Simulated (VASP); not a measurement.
# Ge2Sb2Te5 (P-3m1) in VASP: single point with PBE

Aim: the single point of Ge2Sb2Te5 with PBE.

Program: VASP 6.6.1. These are calculated values, not measurements. Logs are shortened: lines on timing, memory, paths and dates and some standing lists are left out, and cuts for length are marked.

### Step 1. The cell of the first run

It takes space group P-3m1 (No. 164, trigonal). The conventional cell has a = 4.294 Å, b = 4.294 Å, c = 17.623 Å, α = 90.00°, β = 90.00°, γ = 120.00°. Ge (site symmetry 3m) has 6 Te at 3.00 to 3.02 Å within 4.0 Å. Within 4.0 Å of Sb (site symmetry 3m) lie 6 Te at 3.01 to 3.21 Å. Te (site symmetry -3m) has 6 Ge at 3.02 Å within 4.0 Å. Within 4.0 Å of Te (site symmetry 3m) lie 3 Ge at 3.00 Å and 3 Sb at 3.21 Å. Te (site symmetry 3m) has 3 Sb at 3.01 Å and 9 Te at 4.12 to 4.29 Å within 4.3 Å.

### Step 2. Single point, PBE

The input, INCAR:

```
PREC = Accurate
ENCUT = 500
EDIFF = 1E-6
ISMEAR = 0
SIGMA = 0.01
LREAL = F
LASPH = T
NELM = 120
ALGO = Normal
ISIF = 2
LWAVE = F
LCHARG = F
GGA = PE
NBANDS = 44
GGA_COMPAT = F
```

The input, KPOINTS:

```
regular mesh
0
Gamma
  9 9 2
```

The input, POSCAR:

```
Ge2Sb2Te5
1.0
    4.2939912848      0.0000000000      0.0000000000
   -2.1469956424      3.7187055363      0.0000000000
    0.0000000000      0.0000000000     17.6233890553
Ge Sb Te
2 2 5
Direct
    0.3333333333      0.6666666667      0.9017495022
    0.6666666667      0.3333333333      0.0982504978
    0.0000000000      0.0000000000      0.6904259298
    0.0000000000      0.0000000000      0.3095740702
    0.0000000000      0.0000000000      0.0000000000
    0.6666666667      0.3333333333      0.8058362971
    0.3333333333      0.6666666667      0.1941637029
    0.3333333333      0.6666666667      0.5933599254
    0.6666666667      0.3333333333      0.4066400746
```

Potentials or basis: VASP PAW PBE potentials, release 64 (Ge_d, Sb, Te).

Run with:

```bash
cat potpaw_PBE.64/Ge_d/POTCAR potpaw_PBE.64/Sb/POTCAR potpaw_PBE.64/Te/POTCAR > POTCAR
mpirun -np 1 vasp_std > vasp.out
```

OUTCAR:

```text
PREC = Accurate
   ENCUT = 500
   EDIFF = 1E-6
   ISMEAR = 0
   LREAL = F
   LASPH = T
   NELM = 120
   ISIF = 2
   GGA = PE

 ion  position               nearest neighbor table
   1  0.333  0.667  0.902-   6 3.00   6 3.00   6 3.00   5 3.02   5 3.02   5 3.02
   2  0.667  0.333  0.098-   7 3.00   7 3.00   7 3.00   5 3.02   5 3.02   5 3.02
   3  0.000  0.000  0.690-   8 3.01   8 3.01   8 3.01   6 3.21   6 3.21   6 3.21
   4  0.000  0.000  0.310-   9 3.01   9 3.01   9 3.01   7 3.21   7 3.21   7 3.21
   5  0.000  0.000  0.000-   1 3.02   2 3.02   2 3.02   1 3.02   2 3.02   1 3.02
   6  0.667  0.333  0.806-   1 3.00   1 3.00   1 3.00   3 3.21   3 3.21   3 3.21
   7  0.333  0.667  0.194-   2 3.00   2 3.00   2 3.00   4 3.21   4 3.21   4 3.21
   8  0.333  0.667  0.593-   3 3.01   3 3.01   3 3.01
   9  0.667  0.333  0.407-   4 3.01   4 3.01   4 3.01

  LATTYP: Found a hexagonal cell.
 ALAT       =     4.2939912848
 C/A-ratio  =     4.1041976768

  Lattice vectors:

 A1 = (   4.2939912848,   0.0000000000,   0.0000000000)
 A2 = (  -2.1469956424,   3.7187055363,   0.0000000000)
 A3 = (   0.0000000000,   0.0000000000,  17.6233890553)

Analysis of symmetry for initial positions (statically):
=====================================================================
 Subroutine PRICEL returns:
 Original cell was already a primitive cell.

 Routine SETGRP: Setting up the symmetry group for a
 hexagonal supercell.

 Subroutine GETGRP returns: Found 12 space group operations
 (whereof 12 operations were pure point group operations)
 out of a pool of 24 trial point group operations.

The static configuration has the point symmetry D_3d.

Analysis of symmetry for dynamics (positions and initial velocities):
=====================================================================
 Subroutine PRICEL returns:
 Original cell was already a primitive cell.

 Routine SETGRP: Setting up the symmetry group for a
 hexagonal supercell.

 Subroutine GETGRP returns: Found 12 space group operations
 (whereof 12 operations were pure point group operations)
 out of a pool of 24 trial point group operations.

The dynamic configuration has the point symmetry D_3d.

 Subroutine INISYM returns: Found 12 space group operations
 (whereof 12 operations are pure point group operations),
 and found     1 'primitive' translations

----------------------------------------------------------------------------------------

[... 113 lines left out ...]
   POTIM  = 0.5000    time-step for ionic-motion
   TEBEG  =    0.0;   TEEND  =   0.0 temperature during run
   PSTRESS=    0.0 pullay stress
   NELECT =      68.0000    total number of electrons
   NUPDOWN=      -1.0000    fix difference up-down
   EMIN   =  10.00;   EMAX   =-10.00  energy-range for DOS
   EFERMI =   0.00;   METHOD = LEGACY
   ISMEAR =     0;   SIGMA  =   0.01  broadening in eV -4-tet -1-fermi 0-gaus
   EFERMI_NEDOS =   21; number of points for ismear=-14 and -15
   IALGO  =     38    algorithm
   IMIX   =      4    mixing-type and parameters
     AMIX     =   0.40;   BMIX     =  1.00
     AMIX_MAG =   1.60;   BMIX_MAG =  1.00
  volume/ion in A,a.u.               =      31.27       211.01
  Fermi-wavevector in a.u.,A,eV,Ry     =   1.019679  1.926915 14.146606  1.039746
  Thomas-Fermi vector in A             =   2.153207
   LORBIT       =      0    0 simple, 1 ext, 2 COOP (PROOUT), +10 PAW based schemes
   GGA     = PE    functional components
   LHFCALC =     F    Hartree Fock is set to
   AEXX    =    0.0000 exact exchange contribution
   IVDW    =     0    specifies the selected vdW correction
   LEPSILON=     F    determine dielectric tensor
   LRPA    =     F    only Hartree local field effects (RPA)
 non-spin polarized calculation
 Gauss-broadening in eV      SIGMA  =   0.01
  energy-cutoff  :      500.00
  volume of cell :      281.41
 maximum number of plane-waves:      7182
 NGX is ok and might be reduce to    32

 number of electron      68.0000015 magnetization

 Free energy of the ion-electron system (eV)
  ---------------------------------------------------
  ext. energy  EPLUGINS =         0.00000000
  ---------------------------------------------------
  free energy    TOTEN  =       -33.99808954 eV

  energy without entropy =      -33.99808954  energy(sigma->0) =      -33.99808954

 E-fermi :   5.6840     XC(G=0):  -9.2534

 val. band max:        5.6383359392   @ k =   0.0000   0.0000   0.0000
 cond. band min:       6.2103915448   @ k =   0.0000   0.0000   0.0000
 fundamental gap:      0.5720556056
 Fermi energy:         5.6839736712

 k-point     1 :       0.0000    0.0000    0.0000
  band No.  band energies     occupation
      1     -19.0596      2.00000
      2     -19.0596      2.00000
      3     -19.0590      2.00000
      4     -19.0590      2.00000
      5     -19.0555      2.00000
      6     -19.0553      2.00000
[... 1117 lines left out ...]
     43       9.8046      0.00000
     44      10.7910      0.00000

------------------------ aborting loop because EDIFF is reached ----------------------------------------

  FORCE on cell =-STRESS in cart. coord.  units (eV):
  Direction    XX          YY          ZZ          XY          YZ          ZX
  --------------------------------------------------------------------------------------
  -------------------------------------------------------------------------------------
  Total       -0.4695707     -0.4695707     -0.3995766     -0.0000000      0.0000000      0.0000000
  in kB       -2.6734326     -2.6734326     -2.2749309     -0.0000000      0.0000000      0.0000000
  external PRESSURE =      -2.5405987 kB  Pullay stress =       0.0000000 kB

 VOLUME and BASIS-vectors are now :
 -----------------------------------------------------------------------------
  energy-cutoff  :      500.00
  volume of cell :      281.41
      direct lattice vectors                 reciprocal lattice vectors
     4.293991285  0.000000000  0.000000000     0.232883565  0.134455389  0.000000000
    -2.146995642  3.718705536  0.000000000     0.000000000  0.268910778  0.000000000
     0.000000000  0.000000000 17.623389055     0.000000000  0.000000000  0.056742775

 POSITION                                       TOTAL-FORCE (eV/Angst)
 -----------------------------------------------------------------------------------
     -0.00000      2.47914     15.89188         0.000000     -0.000000     -0.007091
      2.14700      1.23957      1.73151        -0.000000      0.000000      0.007091
      0.00000      0.00000     12.16764        -0.000000      0.000000      0.015184
      0.00000      0.00000      5.45574        -0.000000     -0.000000     -0.015184
      0.00000      0.00000      0.00000        -0.000000      0.000000      0.000000
      2.14700      1.23957     14.20157        -0.000000      0.000000     -0.012437
     -0.00000      2.47914      3.42182        -0.000000      0.000000      0.012437
     -0.00000      2.47914     10.45701        -0.000000     -0.000000     -0.010492
      2.14700      1.23957      7.16638        -0.000000      0.000000      0.010492
 -----------------------------------------------------------------------------------
    total drift:                               -0.000000      0.000000      0.000000

  FREE ENERGIE OF THE ION-ELECTRON SYSTEM (eV)
  ---------------------------------------------------
  free  energy   TOTEN  =       -33.9980895384 eV

  energy  without entropy=      -33.9980895384  energy(sigma->0) =      -33.99808954
```

Wall time 8.3 min (1 thread of Oxide Virtual Turin-like, shared host); peak memory 0.49 GiB.

Results:

```yaml
Free_energy: -33.9981 eV
Pressure: -0.3 GPa
Largest_force: 0.015 eV/Å
Band_gap_on_the_k_mesh: 0.57 eV
```

Forces in eV/Å, atoms in the order of the input:
```
Ge   0.000  0.000 -0.007
Ge   0.000  0.000  0.007
Sb   0.000  0.000  0.015
Sb   0.000  0.000 -0.015
Te   0.000  0.000  0.000
Te   0.000  0.000 -0.012
Te   0.000  0.000  0.012
Te   0.000  0.000 -0.010
Te   0.000  0.000  0.010
```

Caveat: spin-orbit coupling is left out, which moves the levels of the heavy elements; this functional lacks dispersion, which binds layers or chains, so the pressure and a relaxed spacing across them are unreliable. A k mesh can miss the band edges.
